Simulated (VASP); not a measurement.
# La36HO54 (a cell with a defect) in VASP: notebook

The runs below take La36HO54 (a cell with a defect) through single point, with PBE.

Everything below comes from runs of VASP 6.6.1. Logs are shortened: lines on timing, memory, paths and dates and some standing lists are left out, and cuts for length are marked.

## 1. The cell of the first run

The cell holds a defect, 91 atoms: a = 11.822 Å, b = 11.822 Å, c = 12.376 Å, α = 90.00°, β = 90.00°, γ = 120.00°.

## 2. Single point, PBE

INCAR reads:

```
SYSTEM = La36HO54
PREC = Accurate
ENCUT = 520
EDIFF = 1E-7
ISMEAR = -1
SIGMA = 0.01
LREAL = Auto
LASPH = .True.
NELM = 80
ALGO = Normal
ISIF = 2
LWAVE = .False.
LCHARG = .False.
GGA = PE
NBANDS = 412
NELECT = 720.0
```

KPOINTS reads:

```
regular mesh
0
Gamma
  1 1 1
  0 0 0
```

POSCAR reads:

```
La36HO54
1.0
   11.8217180600     -0.0000000900      0.0000000000
   -5.9108589500     10.2379082000      0.0000000000
    0.0000000000      0.0000000000     12.3757188400
La O H
36 54 1
Direct
    0.2221693288      0.1153025596      0.3768431604
    0.1140502505      0.2244435060      0.1218174087
    0.2192375939      0.1062469988      0.8746506882
    0.1137981668      0.2242445395      0.6245737399
    0.2237729176      0.4459125762      0.3743233876
    0.1140290744      0.5576535654      0.1218220145
    0.2229355504      0.4454982337      0.8788961789
    0.1137924585      0.5575889038      0.6245732551
    0.2221693065      0.7748959910      0.3768588363
    0.1124366390      0.8902253109      0.1267999072
    0.2192637268      0.7810470521      0.8746436583
    0.1109563151      0.8894929347      0.6178211625
    0.5574773328      0.1127734326      0.3737167158
    0.4439169236      0.2246591779      0.1218453667
    0.5545217701      0.1112823076      0.8772652434
    0.4426936634      0.2200777733      0.6248439464
    0.5518678055      0.4412721780      0.3741118443
    0.4457143728      0.5568770425      0.1220710505
    0.5581951012      0.4450813546      0.8760254770
    0.4405795927      0.5543004419      0.6288589051
    0.5518458245      0.7786209735      0.3741189550
    0.4439074338      0.8873218887      0.1218530430
    0.5581811807      0.7811506896      0.8760205480
    0.4427117838      0.8906762848      0.6248290786
    0.8959817804      0.1171724787      0.3760554082
    0.7802206400      0.2241334876      0.1240222907
    0.8893775909      0.1123488370      0.8793462538
    0.7750095593      0.2215120536      0.6255260078
    0.8959668974      0.4468497853      0.3760594484
    0.7786811720      0.5564086881      0.1288414047
    0.8893819566      0.4450631898      0.8793331636
    0.7771008533      0.5387486352      0.6245577408
    0.8946491285      0.7813542497      0.3791341788
    0.7786575095      0.8903026763      0.1288426168
    0.8862058090      0.7771320981      0.8921354907
    0.7770979091      0.9063871143      0.6245548319
    0.2233131319      0.1119754151      0.1771783949
    0.1149248000      0.2273247586      0.3163657845
   -0.0027403628     -0.0072967054      0.0009748929
    0.2209010877      0.1086233631      0.6783666556
    0.1129522733      0.2226459708      0.8285772433
    0.0157425214      0.0288881279      0.4960814058
    0.2246069565      0.4463353188      0.1724100254
    0.1149109359      0.5556313750      0.3163856622
   -0.0025507373      0.3327639722      0.0004262379
    0.2228182046      0.4454284929      0.6817292885
    0.1129522728      0.5583592760      0.8285514670
    0.0043014185      0.3361636902      0.4954332010
    0.2233231416      0.7793735658      0.1772192814
    0.1119675165      0.8899994835      0.3283948232
   -0.0027128977      0.6725819245      0.0010262030
    0.2209163247      0.7803279600      0.6783316677
    0.0938582984      0.8809427504      0.8112344931
    0.0157290398      0.6548965736      0.4960871428
    0.5558857485      0.1119750273      0.1708796093
    0.4462139318      0.2217233243      0.3225011049
    0.3222294446     -0.0048956261     -0.0059491494
    0.5546861458      0.1113728535      0.6813038587
    0.4433508849      0.2224492538      0.8238620424
    0.3314693698     -0.0002122475      0.5066318233
    0.5568400685      0.4448511318      0.1791478967
    0.4453800186      0.5567038626      0.3206384252
    0.3387870130      0.3353263150      0.0032353676
    0.5562454954      0.4448885418      0.6771277781
    0.4459329171      0.5569806770      0.8260068067
    0.3325403630      0.3333871493      0.4995294479
    0.5568142747      0.7800284877      0.1791628453
    0.4462232251      0.8925493237      0.3225419106
    0.3387848224      0.6715480249      0.0032017534
    0.5562354680      0.7793889039      0.6771008705
    0.4433701561      0.8889647047      0.8238147724
    0.3325184122      0.6671412652      0.4994961569
    0.8903189079      0.1119668254      0.1770087078
    0.7774052390      0.2227193315      0.3215936021
    0.6694158966     -0.0049867550     -0.0025402969
    0.8930208768      0.1192466329      0.6818940466
    0.7757522048      0.2218900605      0.8267159373
    0.6690660985      0.0054908736      0.5077233154
    0.8903063893      0.4463820139      0.1770281814
    0.7787370552      0.5577764479      0.3312046801
    0.6694670169      0.3424644949     -0.0025078947
    0.8930106122      0.4417963115      0.6818753811
    0.7841804450      0.5637275660      0.8167671010
    0.6690418520      0.3316151106      0.5076870347
    0.8899764782      0.7790184210      0.1814026344
    0.7787216948      0.8890124713      0.3312024985
    0.6729975063      0.6705341488      0.0013705871
    0.8661969348      0.7671154033      0.6016635556
    0.7841679621      0.8884861920      0.8167582126
    0.6399418932      0.6539783251      0.4927138438
    0.7216676710      0.6948419468      0.5370985788
```

Potentials or basis: VASP PAW PBE potentials, release 64 (La, O, H).

Command:

```bash
$ cat potpaw_PBE.64/La/POTCAR potpaw_PBE.64/O/POTCAR potpaw_PBE.64/H/POTCAR > POTCAR
$ mpirun -np 1 vasp_gam > vasp.out
```

OUTCAR:

```text
SYSTEM = La36HO54
   PREC = Accurate
   ENCUT = 520
   EDIFF = 1E-7
   ISMEAR = -1
   LREAL = Auto
   LASPH = .True.
   NELM = 80
   ISIF = 2
   GGA = PE
   NELECT = 720.0

 ion  position               nearest neighbor table
   1  0.222  0.115  0.377-  38 2.37  50 2.38  56 2.39  37 2.47  42 2.59  66 2.70  60 2.81
   2  0.114  0.224  0.122-  43 2.36  37 2.37  73 2.39  38 2.41  63 2.73  45 2.75  39 2.80
   3  0.219  0.106  0.875-  41 2.35  59 2.38  40 2.43  53 2.44  57 2.64  39 2.76
   4  0.114  0.224  0.625-  76 2.37  46 2.37  40 2.38  41 2.52  42 2.56  66 2.72  48 2.77
   5  0.224  0.446  0.374-  44 2.35  38 2.35  62 2.36  43 2.50  48 2.70  72 2.74  66 2.74
   6  0.114  0.558  0.122-  43 2.36  49 2.37  79 2.39  44 2.41  69 2.73  45 2.75  51 2.80
   7  0.223  0.445  0.879-  41 2.37  47 2.37  65 2.38  46 2.44  45 2.76  69 2.78  63 2.78
   8  0.114  0.558  0.625-  82 2.37  46 2.37  52 2.38  47 2.52  54 2.56  72 2.72  48 2.77
   9  0.222  0.775  0.377-  44 2.37  50 2.38  68 2.39  49 2.47  54 2.59  72 2.70  60 2.81
  10  0.112  0.890  0.127-  37 2.35  49 2.35  85 2.38  50 2.49  57 2.70  51 2.72  39 2.72
  11  0.219  0.781  0.875-  47 2.35  71 2.38  52 2.43  53 2.44  57 2.64  51 2.76
  12  0.111  0.889  0.618-  52 2.37  40 2.37  53 2.40  88 2.51  60 2.64
  13  0.557  0.113  0.374-  68 2.34  56 2.34  74 2.34  55 2.51  84 2.79  78 2.79
  14  0.444  0.225  0.122-  37 2.36  61 2.36  55 2.38  56 2.48  63 2.65  81 2.78
  15  0.555  0.111  0.877-  77 2.35  71 2.37  59 2.37  58 2.43  57 2.78  75 2.80  81 2.80
  16  0.443  0.220  0.625-  58 2.37  40 2.37  64 2.39  59 2.46  60 2.69  84 2.73  66 2.76
  17  0.552  0.441  0.374-  56 2.34  62 2.37  80 2.38  61 2.41  90 2.64  66 2.73
[... 9 lines left out ...]
  27  0.889  0.112  0.879-  41 2.37  77 2.38  89 2.42  76 2.44  75 2.69  45 2.71  39 2.77
  28  0.775  0.222  0.626-  58 2.36  82 2.36  76 2.36  77 2.49  78 2.65  84 2.65
  29  0.896  0.447  0.376-  44 2.36  74 2.39  80 2.40  79 2.46  54 2.60  48 2.69
  30  0.779  0.556  0.129-  79 2.35  61 2.35  85 2.37  80 2.50  81 2.73  51 2.74  87 2.75
  31  0.889  0.445  0.879-  47 2.37  77 2.38  83 2.42  82 2.44  81 2.69  45 2.71  51 2.77
  32  0.777  0.539  0.625-  82 2.29  64 2.36  88 2.37  83 2.39  84 2.57
  33  0.895  0.781  0.379-  50 2.31  80 2.37  86 2.37  85 2.45  88 2.77
  34  0.779  0.890  0.129-  73 2.35  67 2.36  85 2.37  86 2.50  75 2.73  39 2.74  87 2.75
  35  0.886  0.777  0.892-  53 2.35  89 2.38  83 2.38  87 2.57  39 2.59  51 2.59
  36  0.777  0.906  0.625-  76 2.29  70 2.36  88 2.37  89 2.39  78 2.57
  37  0.223  0.112  0.177-  10 2.35  14 2.36   2 2.37   1 2.47
  38  0.115  0.227  0.316-   5 2.35  25 2.36   1 2.37   2 2.41
  39  0.997  0.993  0.001-  35 2.59  10 2.72  34 2.74   3 2.76  27 2.77   2 2.80
  40  0.221  0.109  0.678-  12 2.37  16 2.37   4 2.38   3 2.43
  41  0.113  0.223  0.829-   3 2.35   7 2.37  27 2.37   4 2.52
  42  0.016  0.029  0.496-   4 2.56   1 2.59  25 2.60
  43  0.225  0.446  0.172-  18 2.35   2 2.36   6 2.36   5 2.50
  44  0.115  0.556  0.316-   5 2.35  29 2.36   9 2.37   6 2.41
  45  0.997  0.333  0.000-  26 2.70  31 2.71  27 2.71   6 2.75   2 2.75   7 2.76
  46  0.223  0.445  0.682-  20 2.32   4 2.37   8 2.37   7 2.44
  47  0.113  0.558  0.829-  11 2.35   7 2.37  31 2.37   8 2.52
  48  0.004  0.336  0.495-  25 2.69  29 2.69   5 2.70   4 2.77   8 2.77
  49  0.223  0.779  0.177-  10 2.35  22 2.36   6 2.37   9 2.47
  50  0.112  0.890  0.328-  33 2.31   1 2.38   9 2.38  10 2.49
  51  0.997  0.673  0.001-  35 2.59  10 2.72  30 2.74  11 2.76  31 2.77   6 2.80
  52  0.221  0.780  0.678-  12 2.37  24 2.37   8 2.38  11 2.43
  53  0.094  0.881  0.811-  35 2.35  12 2.40  11 2.44   3 2.44
  54  0.016  0.655  0.496-   8 2.56   9 2.59  29 2.60
  55  0.556  0.112  0.171-  26 2.37  22 2.38  14 2.38  13 2.51
  56  0.446  0.222  0.323-  17 2.34  13 2.34   1 2.39  14 2.48
  57  0.322  0.995  0.994-  11 2.64   3 2.64  10 2.70  15 2.78
  58  0.555  0.111  0.681-  28 2.36  16 2.37  24 2.37  15 2.43
  59  0.443  0.222  0.824-  19 2.37  15 2.37   3 2.38  16 2.46
  60  0.331  1.000  0.507-  12 2.64  16 2.69  24 2.69   1 2.81   9 2.81
  61  0.557  0.445  0.179-  30 2.35  14 2.36  18 2.39  17 2.41
[... 304 lines left out ...]
   number of dos      NEDOS =    301   number of ions     NIONS =     91
   total plane-waves  NPLWV = 777600
   dimension x,y,z NGX =    90 NGY =   90 NGZ =   96
   dimension x,y,z NGXF=   180 NGYF=  180 NGZF=  192
   ions per type =              36  54   1
   NGX,Y,Z   is equivalent  to a cutoff of  12.66, 12.66, 12.90 a.u.
   NGXF,Y,Z  is equivalent  to a cutoff of  25.31, 25.31, 25.79 a.u.
 SYSTEM =  La36HO54
   PREC   = accura    normal or accurate (medium, high low for compatibility)
   ISTART =      0    job   : 0-new  1-cont  2-samecut
   ICHARG =      2    charge: 1-file 2-atom 10-const
   ISPIN  =      1    spin polarized calculation?
   LNONCOLLINEAR =      F non collinear calculations
   LSORBIT =      F    spin-orbit coupling
   LASPH  =      T    aspherical Exc in radial PAW
   ENCUT  =  520.0 eV  38.22 Ry    6.18 a.u.  21.98 21.98 23.01*2*pi/ulx,y,z
   NELM   =     80;   NELMIN=  2; NELMDL= -5     # of ELM steps
   EDIFF  = 0.1E-06   stopping-criterion for ELM
   LREAL  =      T    real-space projection
   EDIFFG = 0.1E-05   stopping-criterion for IOM
   NSW    =      0    number of steps for IOM
   IBRION =     -1    ionic relax: 0-MD 1-quasi-New 2-CG
   NFREE  =      0    steps in history (QN), initial steepest desc. (CG)
   ISIF   =      2    stress and relaxation
   ISYM   =      2    0-nonsym 1-usesym 2-fastsym
   POTIM  = 0.5000    time-step for ionic-motion
   TEBEG  =    0.0;   TEEND  =   0.0 temperature during run
   PSTRESS=    0.0 pullay stress
   NELECT =     720.0000    total number of electrons
   NUPDOWN=      -1.0000    fix difference up-down
   EMIN   =  10.00;   EMAX   =-10.00  energy-range for DOS
   EFERMI =   0.00;   METHOD = LEGACY
   ISMEAR =    -1;   SIGMA  =   0.01  broadening in eV -4-tet -1-fermi 0-gaus
   EFERMI_NEDOS =   21; number of points for ismear=-14 and -15
   IALGO  =     38    algorithm
   IMIX   =      4    mixing-type and parameters
     AMIX     =   0.40;   BMIX     =  1.00
     AMIX_MAG =   1.60;   BMIX_MAG =  1.00
  volume/ion in A,a.u.               =      16.46       111.08
  Fermi-wavevector in a.u.,A,eV,Ry     =   1.282424  2.423430 22.376289  1.644611
  Thomas-Fermi vector in A             =   2.414736
   LORBIT       =      0    0 simple, 1 ext, 2 COOP (PROOUT), +10 PAW based schemes
   GGA     = PE    functional components
[... 5 lines left out ...]
 non-spin polarized calculation
  energy-cutoff  :      520.00
  volume of cell :     1497.83
 maximum number of plane-waves:     20145
 NGX is ok and might be reduce to    90

 number of electron     719.9999982 magnetization

 Free energy of the ion-electron system (eV)
  ---------------------------------------------------
  ext. energy  EPLUGINS =         0.00000000
  ---------------------------------------------------
  free energy    TOTEN  =      -763.70657356 eV

  energy without entropy =     -763.70657356  energy(sigma->0) =     -763.70657356

 E-fermi :   6.0627     XC(G=0): -10.3742

 val. band max:        5.8003280321   @ k =   0.0000   0.0000   0.0000
 cond. band min:       9.6457442121   @ k =   0.0000   0.0000   0.0000
 fundamental gap:      3.8454161801
 Fermi energy:         6.0627339241

 k-point     1 :       0.0000    0.0000    0.0000
  band No.  band energies     occupation
      1     -24.0595      2.00000
      2     -23.9998      2.00000
      3     -23.9513      2.00000
      4     -23.9306      2.00000
      5     -23.9173      2.00000
      6     -23.9106      2.00000
[... 364 lines left out ...]
    371      10.0789      0.00000
    372      10.1558      0.00000
 [bands above 372 left out]

------------------------ aborting loop because EDIFF is reached ----------------------------------------

  FORCE on cell =-STRESS in cart. coord.  units (eV):
  Direction    XX          YY          ZZ          XY          YZ          ZX
  --------------------------------------------------------------------------------------
  -------------------------------------------------------------------------------------
  Total       -6.9338306     -4.7566963     -5.4518766     -1.8892404     -0.7457830     -1.2854616
  in kB       -7.4168851     -5.0880778     -5.8316887     -2.0208568     -0.7977390     -1.3750150
  external PRESSURE =      -6.1122172 kB  Pullay stress =       0.0000000 kB

 VOLUME and BASIS-vectors are now :
 -----------------------------------------------------------------------------
  energy-cutoff  :      520.00
  volume of cell :     1497.83
      direct lattice vectors                 reciprocal lattice vectors
    11.821718060 -0.000000090  0.000000000     0.084590074  0.048838101  0.000000000
    -5.910858950 10.237908200  0.000000000     0.000000001  0.097676203  0.000000000
     0.000000000  0.000000000 12.375718840     0.000000000  0.000000000  0.080803387

 POSITION                                       TOTAL-FORCE (eV/Angst)
 -----------------------------------------------------------------------------------
      1.94489      1.18046      4.66370         0.000365     -0.000752     -0.013513
      0.02162      2.29783      1.50758        -0.001958     -0.000450      0.018765
      1.96375      1.08775     10.82443        -0.006798      0.015715     -0.019162
      0.01981      2.29579      7.72955         0.000291     -0.004188      0.007121
      0.00965      4.56521      4.63252        -0.003975     -0.002051     -0.007755
     -1.94819      5.70921      1.50763        -0.000802     -0.001562      0.018796
[... 83 lines left out ...]
      3.69964      6.69537      6.09769        -0.073662     -0.041384     -0.070274
      4.42424      7.11373      6.64698         0.067990      0.039537      0.053487
 -----------------------------------------------------------------------------------
    total drift:                               -0.011331      0.006808     -0.003435

  FREE ENERGIE OF THE ION-ELECTRON SYSTEM (eV)
  ---------------------------------------------------
  free  energy   TOTEN  =      -763.7065735554 eV

  energy  without entropy=     -763.7065735554  energy(sigma->0) =     -763.70657356
```

It took 76 min on 1 thread of Oxide Virtual Turin-like, shared host; peak memory 1.4 GiB.

Results:

* Free energy: -763.7066 eV
* Largest force: 0.110 eV/Å

Forces in eV/Å, atoms in the order of the input:
```
La   0.000 -0.001 -0.014
La  -0.002  0.000  0.019
La  -0.007  0.016 -0.019
La   0.000 -0.004  0.007
La  -0.004 -0.002 -0.008
La  -0.001 -0.002  0.019
La   0.003  0.002 -0.013
La  -0.003  0.002  0.006
La  -0.001  0.000 -0.014
La   0.003  0.002  0.016
La   0.010 -0.015 -0.019
La  -0.003 -0.002  0.009
La   0.001  0.001 -0.011
La   0.004 -0.002  0.018
La   0.007  0.003 -0.014
La  -0.001  0.001  0.012
La  -0.005 -0.001 -0.008
La  -0.001  0.000  0.020
La  -0.006 -0.009 -0.012
La  -0.001 -0.001  0.012
La  -0.002 -0.003 -0.009
La   0.001  0.002  0.018
La  -0.010  0.000 -0.013
La   0.001 -0.001  0.012
La   0.002  0.002  0.000
La  -0.004 -0.002  0.014
La   0.001  0.007 -0.013
La  -0.005 -0.003  0.003
La   0.002  0.001  0.001
La   0.005 -0.006  0.009
La   0.006  0.000 -0.012
La   0.009 -0.008  0.010
La   0.014  0.008 -0.016
La  -0.002  0.007  0.010
La  -0.001 -0.001 -0.006
La  -0.003  0.013  0.011
O   -0.001  0.003 -0.001
O    0.002  0.000  0.001
O    0.008 -0.004 -0.003
O    0.004 -0.002 -0.007
O   -0.001  0.000  0.006
O    0.000  0.005 -0.004
O    0.000 -0.001 -0.006
O   -0.003 -0.001  0.000
O   -0.004  0.001 -0.005
O    0.001  0.000 -0.008
O    0.000 -0.003  0.007
O   -0.001 -0.002  0.000
O    0.003 -0.001 -0.001
O   -0.015 -0.009  0.017
O   -0.004  0.010 -0.003
O    0.003  0.004 -0.008
O   -0.005 -0.002  0.003
O    0.005 -0.001  0.000
O    0.000 -0.002 -0.002
O    0.006  0.003  0.007
O   -0.004 -0.002 -0.010
O   -0.004 -0.003 -0.006
O    0.003  0.002  0.005
O    0.001  0.000  0.005
O    0.000  0.004 -0.004
O    0.004  0.002  0.009
O   -0.001 -0.001  0.000
O   -0.006  0.002 -0.005
O    0.002  0.001  0.000
O    0.001  0.004 -0.002
O    0.004 -0.004 -0.003
O    0.005  0.002  0.010
O    0.000  0.000 -0.001
O    0.000 -0.004 -0.005
O    0.004  0.000  0.006
O    0.004 -0.003 -0.002
O    0.000  0.000 -0.003
O    0.001  0.001  0.000
O   -0.002 -0.005  0.001
O    0.000 -0.008 -0.007
O    0.000  0.000  0.007
O   -0.001  0.001  0.002
O    0.001  0.003 -0.001
O   -0.002  0.009  0.001
O   -0.006  0.002  0.000
O   -0.006  0.002 -0.006
O    0.001  0.004 -0.001
O    0.000  0.001  0.003
O   -0.007 -0.004  0.012
O    0.010 -0.007  0.002
O    0.001  0.005 -0.004
O   -0.010 -0.003  0.001
O    0.005 -0.002 -0.005
O   -0.074 -0.041 -0.070
H    0.068  0.040  0.053
```

Caveat: the k points lie up to 0.61 Å⁻¹ apart; the cell carries a net charge on a neutralising background, which shifts energy and pressure; the cell is charged against a uniform background, so pressure and absolute levels hang on convention; spin-orbit coupling is left out, which moves the levels of the heavy elements.

(Continued in part 2 of 2.)
